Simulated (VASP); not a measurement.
Write the native input for VASP 6.6.1 that does the following.

* Task: single point
* Functional: PBEsol
* Potentials or basis: VASP PAW PBE potentials, release 64 (Mn_sv, O)
* Cutoff: 700 eV
* k mesh: 11 × 11 × 11
* Occupations: fermi-dirac, width 0.05 eV
* Spin: collinear spin, ferromagnetic start
* Starting moments: [4.0, 0.0, 0.0] μB
* Hubbard terms: Mn d U = 1.0 eV
* Dipole correction: no
* Further INCAR settings: ALGO = Normal; EDIFF = 1e-06; NBANDS = 24

The structure of MnO2 lies in POSCAR:

```
MnO2
1.0
    1.4246452622      0.8225193256      4.9249443848
   -1.4246452622      0.8225193256      4.9249443848
    0.0000000000     -1.6450386513      4.9249443848
Mn O
1 2
Direct
    0.0000000000      0.0000000000      0.0000000000
    0.7308217009      0.7308217009      0.7308217009
    0.2691782991      0.2691782991      0.2691782991
```

One way to write it, as run:

INCAR

```
PREC = Accurate
ENCUT = 700
EDIFF = 1E-6
ISMEAR = -1
SIGMA = 0.05
LREAL = False
LASPH = True
NELM = 200
ALGO = Normal
ISIF = 2
LWAVE = False
LCHARG = True
ISPIN = 2
MAGMOM = 4 0 0
LORBIT = 11
LMAXMIX = 4
LDAU = True
LDAUTYPE = 2
LDAUL = 2 -1
LDAUU = 1 0
LDAUJ = 0 0
LDAUPRINT = 1
GGA = PS
LELF = True
LVHAR = True
NBANDS = 24
GGA_COMPAT = False
```

KPOINTS

```
Automatic mesh
0
Gamma
  11 11 11
```

Potentials or basis: VASP PAW PBE potentials, release 64 (Mn_sv, O).

Command:

```bash
$ cat potpaw_PBE.64/Mn_sv/POTCAR potpaw_PBE.64/O/POTCAR > POTCAR
$ mpirun -np 1 vasp_std > vasp.out
```

It gave:

```
Pressure                                              : -0.4 GPa
Largest force                                         : 0.011 eV/Å
Band gap on the k mesh                                : 1.32 eV (least direct gap 1.39 eV)
Net moment                                            : 3.00 μB per cell
Site moments                                          : Mn +2.79; O +0.02 μB
Valence electrons inside the program's atomic spheres : Mn 12.78; O 4.99
```

Caveat: the PAW data sets were made with another functional, which shifts forces and pressure a little; a cell with one magnetic atom can't hold antiferromagnetic order, which such compounds often take.

Run time: 8.8 min on 1 thread of Intel(R) Xeon(R) 6975P-C (Granite Rapids), on a shared host, peak memory 0.59 GiB.
